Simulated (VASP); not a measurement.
# NaCl (Fm-3m) in VASP: single point with r2SCAN

Aim: the single point of NaCl with r2SCAN.

Everything below comes from runs of VASP 6.6.1. Logs are shortened: lines on timing, memory, paths and dates and some standing lists are left out, and cuts for length are marked.

**1. The cell of the first run**

The structure is cubic, space group Fm-3m (No. 225). Conventional cell: a = 5.696 Å, b = 5.696 Å, c = 5.696 Å, α = 90.00°, β = 90.00°, γ = 90.00°. Na (site symmetry m-3m) has 6 Cl at 2.85 Å within 3.8 Å. Within 3.8 Å of Cl (site symmetry m-3m) lie 6 Na at 2.85 Å.

**2. Single point, r2SCAN**

POSCAR

```
NaCl
1.0
    4.0276379069      0.0000000000      0.0000000000
    0.0000000000      4.0276379069      0.0000000000
    0.0000000000      0.0000000000      5.6959401158
Na Cl
2 2
Direct
    0.0000000000      0.0000000000      0.0000000000
    0.5000000000      0.5000000000      0.5000000000
    0.5000000000      0.5000000000      0.0000000000
    0.0000000000      0.0000000000      0.5000000000
```

INCAR.step1

```
SYSTEM = NaCl
  PREC = Accurate
  ENCUT = 550
  ISMEAR = 0
  SIGMA = 0.02
  LREAL = .FALSE.
  LASPH = .TRUE.
  NELM = 120
  NBANDS = 22
  GGA = PE
  ALGO = Normal
  EDIFF = 1E-5
  LWAVE = .TRUE.
  LCHARG = .FALSE.
  GGA_COMPAT = .FALSE.
```

INCAR.step2

```
SYSTEM = NaCl
  PREC = Accurate
  ENCUT = 550
  EDIFF = 1E-6
  ISMEAR = 0
  SIGMA = 0.02
  LREAL = .FALSE.
  LASPH = .TRUE.
  NELM = 120
  ALGO = Normal
  ISIF = 2
  LWAVE = .FALSE.
  LCHARG = .TRUE.
  METAGGA = R2SCAN
  LMIXTAU = .TRUE.
  LELF = .TRUE.
  LVHAR = .TRUE.
  NBANDS = 22
  ISTART = 1
  GGA_COMPAT = .FALSE.
```

KPOINTS

```
regular mesh
0
G
  6 6 4
  0 0 0
```

Potentials or basis: VASP PAW PBE potentials, release 64 (Na_pv, Cl).

Started as:

```console
> cat potpaw_PBE.64/Na_pv/POTCAR potpaw_PBE.64/Cl/POTCAR > POTCAR
> cp INCAR.step1 INCAR
> mpirun -np 1 vasp_std > vasp.out
> cp INCAR.step2 INCAR
> mpirun -np 1 vasp_std > vasp.out
```

OUTCAR:

```text
SYSTEM = NaCl
   PREC = Accurate
   ENCUT = 550
   EDIFF = 1E-6
   ISMEAR = 0
   LREAL = .FALSE.
   LASPH = .TRUE.
   NELM = 120
   ISIF = 2
   METAGGA = R2SCAN
   ISTART = 1

 ion  position               nearest neighbor table
   1  0.000  0.000  0.000-
   2  0.500  0.500  0.500-
   3  0.500  0.500  0.000-
   4  0.000  0.000  0.500-

  LATTYP: Found a simple tetragonal cell.
 ALAT       =     4.0276379069
 C/A-ratio  =     1.4142135533

  Lattice vectors:

 A1 = (   4.0276379069,   0.0000000000,   0.0000000000)
 A2 = (   0.0000000000,   4.0276379069,   0.0000000000)
 A3 = (   0.0000000000,   0.0000000000,   5.6959401158)

Analysis of symmetry for initial positions (statically):
=====================================================================
 Subroutine PRICEL returns following result:

  LATTYP: Found a face centered cubic cell.
 ALAT       =     5.6959401340

  Lattice vectors:

 A1 = (  -2.0138189534,  -2.0138189534,  -2.8479700579)
 A2 = (   2.0138189534,  -2.0138189534,  -2.8479700579)
 A3 = (   0.0000000000,  -4.0276379069,  -0.0000000000)

   2 primitive cells build up your supercell.

 Routine SETGRP: Setting up the symmetry group for a
 simple tetragonal supercell.

 Subroutine GETGRP returns: Found 16 space group operations
 (whereof 16 operations were pure point group operations)
 out of a pool of 16 trial point group operations.

The static configuration has the point symmetry D_4h.

Analysis of symmetry for dynamics (positions and initial velocities):
=====================================================================
 Subroutine PRICEL returns following result:

  LATTYP: Found a face centered cubic cell.
 ALAT       =     5.6959401340

  Lattice vectors:

 A1 = (  -2.0138189534,  -2.0138189534,  -2.8479700579)
 A2 = (   2.0138189534,  -2.0138189534,  -2.8479700579)
 A3 = (   0.0000000000,  -4.0276379069,  -0.0000000000)

   2 primitive cells build up your supercell.

 Routine SETGRP: Setting up the symmetry group for a
 simple tetragonal supercell.

 Subroutine GETGRP returns: Found 16 space group operations
 (whereof 16 operations were pure point group operations)
 out of a pool of 16 trial point group operations.

The dynamic configuration has the point symmetry D_4h.

 Subroutine INISYM returns: Found 16 space group operations
 (whereof 16 operations are pure point group operations),
 and found     2 'primitive' translations

----------------------------------------------------------------------------------------

                                     Primitive cell

  volume of cell :      46.1994

  direct lattice vectors                    reciprocal lattice vectors
    -2.013818953 -2.013818953 -2.847970058    -0.248284484  0.000000000 -0.175563644
     2.013818953 -2.013818953 -2.847970058     0.248284484  0.000000000 -0.175563644
     0.000000000 -4.027637907 -0.000000000    -0.000000000 -0.248284484  0.175563644

  length of vectors
     4.027637894  4.027637894  4.027637907     0.304085149  0.304085149  0.304085149

  position of ions in fractional coordinates (direct lattice)
     0.000000000  0.000000000  0.000000000
     0.500000000  0.500000000  0.500000000

  ion indices of the primitive-cell ions
   primitive index   ion index
                 1           1
                 2           4

----------------------------------------------------------------------------------------

 KPOINTS: regular mesh

Automatic generation of k-mesh.
 Grid dimensions read from file:
 generate k-points for:    6    6    4

 Generating k-lattice:

  Cartesian coordinates                     Fractional coordinates (reciprocal lattice)
     0.041380747  0.000000000  0.000000000     0.166666667  0.000000000  0.000000000
     0.000000000  0.041380747  0.000000000     0.000000000  0.166666667  0.000000000
     0.000000000  0.000000000  0.043890911     0.000000000  0.000000000  0.250000000

  Length of vectors
     0.041380747  0.041380747  0.043890911

  Shift w.r.t. Gamma in fractional coordinates (k-lattice)
     0.000000000  0.000000000  0.000000000

 Subroutine IBZKPT returns following result:
 ===========================================

 Found     30 irreducible k-points:

 Following reciprocal coordinates:
            Coordinates               Weight
  0.000000  0.000000  0.000000      1.000000
  0.166667  0.000000  0.000000      4.000000
  0.333333  0.000000  0.000000      4.000000
  0.500000  0.000000  0.000000      2.000000
  0.166667  0.166667  0.000000      4.000000
  0.333333  0.166667  0.000000      8.000000
[... 16 lines left out ...]
  0.333333  0.000000  0.500000      4.000000
  0.500000  0.000000  0.500000      2.000000
 [... further k-points ...]
   k-points           NKPTS =     30   k-points in BZ     NKDIM =     30   number of bands    NBANDS=     22
   number of dos      NEDOS =    301   number of ions     NIONS =      4
   total plane-waves  NPLWV =  49152
   dimension x,y,z NGX =    32 NGY =   32 NGZ =   48
   dimension x,y,z NGXF=    64 NGYF=   64 NGZF=   96
   ions per type =               2   2
   NGX,Y,Z   is equivalent  to a cutoff of  13.21, 13.21, 14.01 a.u.
   NGXF,Y,Z  is equivalent  to a cutoff of  26.42, 26.42, 28.02 a.u.
 SYSTEM =  NaCl
   PREC   = accura    normal or accurate (medium, high low for compatibility)
   ISTART =      1    job   : 0-new  1-cont  2-samecut
   ICHARG =      0    charge: 1-file 2-atom 10-const
   ISPIN  =      1    spin polarized calculation?
   LNONCOLLINEAR =      F non collinear calculations
   LSORBIT =      F    spin-orbit coupling
   LASPH  =      T    aspherical Exc in radial PAW
   ENCUT  =  550.0 eV  40.42 Ry    6.36 a.u.   7.70  7.70 10.89*2*pi/ulx,y,z
   NELM   =    120;   NELMIN=  2; NELMDL=  0     # of ELM steps
   EDIFF  = 0.1E-05   stopping-criterion for ELM
   LREAL  =      F    real-space projection
   EDIFFG = 0.1E-04   stopping-criterion for IOM
   NSW    =      0    number of steps for IOM
   IBRION =     -1    ionic relax: 0-MD 1-quasi-New 2-CG
   NFREE  =      0    steps in history (QN), initial steepest desc. (CG)
   ISIF   =      2    stress and relaxation
   ISYM   =      2    0-nonsym 1-usesym 2-fastsym
   POTIM  = 0.5000    time-step for ionic-motion
   TEBEG  =    0.0;   TEEND  =   0.0 temperature during run
   PSTRESS=    0.0 pullay stress
   NELECT =      28.0000    total number of electrons
   NUPDOWN=      -1.0000    fix difference up-down
   EMIN   =  10.00;   EMAX   =-10.00  energy-range for DOS
   EFERMI =   0.00;   METHOD = LEGACY
   ISMEAR =     0;   SIGMA  =   0.02  broadening in eV -4-tet -1-fermi 0-gaus
   EFERMI_NEDOS =   21; number of points for ismear=-14 and -15
   IALGO  =     38    algorithm
   IMIX   =      4    mixing-type and parameters
     AMIX     =   0.40;   BMIX     =  1.00
     AMIX_MAG =   1.60;   BMIX_MAG =  1.00
  volume/ion in A,a.u.               =      23.10       155.88
  Fermi-wavevector in a.u.,A,eV,Ry     =   1.099610  2.077962 16.451383  1.209143
  Thomas-Fermi vector in A             =   2.236008
   LORBIT       =      0    0 simple, 1 ext, 2 COOP (PROOUT), +10 PAW based schemes
   METAGGA = R2SCAN    functional components
   LHFCALC =     F    Hartree Fock is set to
   AEXX    =    0.0000 exact exchange contribution
   IVDW    =     0    specifies the selected vdW correction
   LEPSILON=     F    determine dielectric tensor
   LRPA    =     F    only Hartree local field effects (RPA)
 non-spin polarized calculation
 Gauss-broadening in eV      SIGMA  =   0.02
  energy-cutoff  :      550.00
  volume of cell :       92.40
 maximum number of plane-waves:      2726
 NGX is ok and might be reduce to    32

 number of electron      27.9999979 magnetization

 Free energy of the ion-electron system (eV)
  ---------------------------------------------------
  ext. energy  EPLUGINS =         0.00000000
  ---------------------------------------------------
  free energy    TOTEN  =       -27.55878639 eV

  energy without entropy =      -27.55878639  energy(sigma->0) =      -27.55878639

 E-fermi :  -1.1527     XC(G=0):  -8.5065

 val. band max:       -1.3306093822   @ k =   0.0000   0.0000   0.0000
 cond. band min:       4.4706754896   @ k =   0.0000   0.0000   0.0000
 fundamental gap:      5.8012848718
 Fermi energy:        -1.1527473065

 k-point     1 :       0.0000    0.0000    0.0000
  band No.  band energies     occupation
      1     -22.9230      2.00000
      2     -22.9140      2.00000
      3     -22.9140      2.00000
      4     -22.9073      2.00000
      5     -22.9073      2.00000
      6     -22.9066      2.00000
[... 14 lines left out ...]
     21      10.6544      0.00000
     22      12.6126      0.00000

 k-point     2 :       0.1667    0.0000    0.0000
  band No.  band energies     occupation
      1     -22.9217      2.00000
      2     -22.9169      2.00000
      3     -22.9131      2.00000
      4     -22.9112      2.00000
      5     -22.9075      2.00000
      6     -22.9073      2.00000
[... 14 lines left out ...]
     21      10.6600      0.00000
     22      12.0896      0.00000

 k-point     3 :       0.3333    0.0000    0.0000
  band No.  band energies     occupation
      1     -22.9225      2.00000
      2     -22.9192      2.00000
      3     -22.9183      2.00000
      4     -22.9111      2.00000
      5     -22.9101      2.00000
      6     -22.9077      2.00000
[... 14 lines left out ...]
     21      11.3622      0.00000
     22      11.4247      0.00000
[... 476 lines left out ...]
 k-point    23 :       0.3333    0.0000    0.5000
  band No.  band energies     occupation
      1     -22.9281      2.00000
      2     -22.9281      2.00000
      3     -22.9094      2.00000
      4     -22.9094      2.00000
      5     -22.9088      2.00000
      6     -22.9088      2.00000
[... 14 lines left out ...]
     21      10.6343      0.00000
     22      10.6343      0.00000

 k-point    24 :       0.5000    0.0000    0.5000
  band No.  band energies     occupation
      1     -22.9316      2.00000
      2     -22.9316      2.00000
      3     -22.9090      2.00000
      4     -22.9090      2.00000
      5     -22.9085      2.00000
      6     -22.9085      2.00000
[... 14 lines left out ...]
     21      10.3669      0.00000
     22      10.3669      0.00000

 [... further k-points ...]

------------------------ aborting loop because EDIFF is reached ----------------------------------------

  FORCE on cell =-STRESS in cart. coord.  units (eV):
  Direction    XX          YY          ZZ          XY          YZ          ZX
  --------------------------------------------------------------------------------------
  -------------------------------------------------------------------------------------
  Total       -0.7798469     -0.7798469     -0.7214578      0.0000000      0.0000000     -0.0000000
  in kB      -13.5223965    -13.5223965    -12.5099402      0.0000000      0.0000000     -0.0000000
  external PRESSURE =     -13.1849111 kB  Pullay stress =       0.0000000 kB

 VOLUME and BASIS-vectors are now :
 -----------------------------------------------------------------------------
  energy-cutoff  :      550.00
  volume of cell :       92.40
      direct lattice vectors                 reciprocal lattice vectors
     4.027637907  0.000000000  0.000000000     0.248284484  0.000000000  0.000000000
     0.000000000  4.027637907  0.000000000     0.000000000  0.248284484  0.000000000
     0.000000000  0.000000000  5.695940116     0.000000000  0.000000000  0.175563644

 POSITION                                       TOTAL-FORCE (eV/Angst)
 -----------------------------------------------------------------------------------
      0.00000      0.00000      0.00000         0.000000      0.000000      0.000000
      2.01382      2.01382      2.84797         0.000000      0.000000      0.000000
      2.01382      2.01382      0.00000        -0.000000     -0.000000     -0.000000
      0.00000      0.00000      2.84797         0.000000      0.000000      0.000000
 -----------------------------------------------------------------------------------
    total drift:                                0.000000     -0.000000     -0.000000

  FREE ENERGIE OF THE ION-ELECTRON SYSTEM (eV)
  ---------------------------------------------------
  free  energy   TOTEN  =       -27.5587863865 eV

  energy  without entropy=      -27.5587863865  energy(sigma->0) =      -27.55878639
```

It took 2.9 min on 1 thread of Intel Xeon 8481C, shared host; peak memory 0.24 GiB.

Results:

```yaml
Free_energy: -27.5588 eV
Pressure: -1.3 GPa
Band_gap_on_the_k_mesh: 5.80 eV
```

Levels at points of the mesh, in eV from the valence-band top:
| k point | band 11 | band 12 | band 13 | band 14 | band 15 | band 16 | band 17 | band 18 |
| --- | --- | --- | --- | --- | --- | --- | --- | --- |
| (0.00, 0.00, 0.00) | -0.58 | 0.00 | 0.00 | 0.00 | 5.80 | 8.36 | 8.64 | 11.73 |
| (0.50, 0.00, 0.00) | -0.76 | -0.76 | -0.26 | -0.26 | 8.85 | 8.85 | 10.29 | 10.29 |
| (0.50, 0.50, 0.00) | -0.58 | -0.58 | -0.58 | -0.58 | 8.36 | 8.36 | 8.63 | 8.63 |
| (0.00, 0.00, 0.50) | -0.31 | -0.31 | -0.31 | -0.31 | 7.76 | 7.76 | 9.70 | 9.70 |
| (0.50, 0.00, 0.50) | -0.26 | -0.26 | -0.26 | -0.26 | 7.89 | 7.89 | 11.37 | 11.37 |
| (0.50, 0.50, 0.50) | -1.14 | -1.14 | -0.72 | -0.72 | 9.65 | 9.65 | 10.29 | 10.29 |

Caveat: the PAW data sets were made with another functional, which shifts forces and pressure a little.
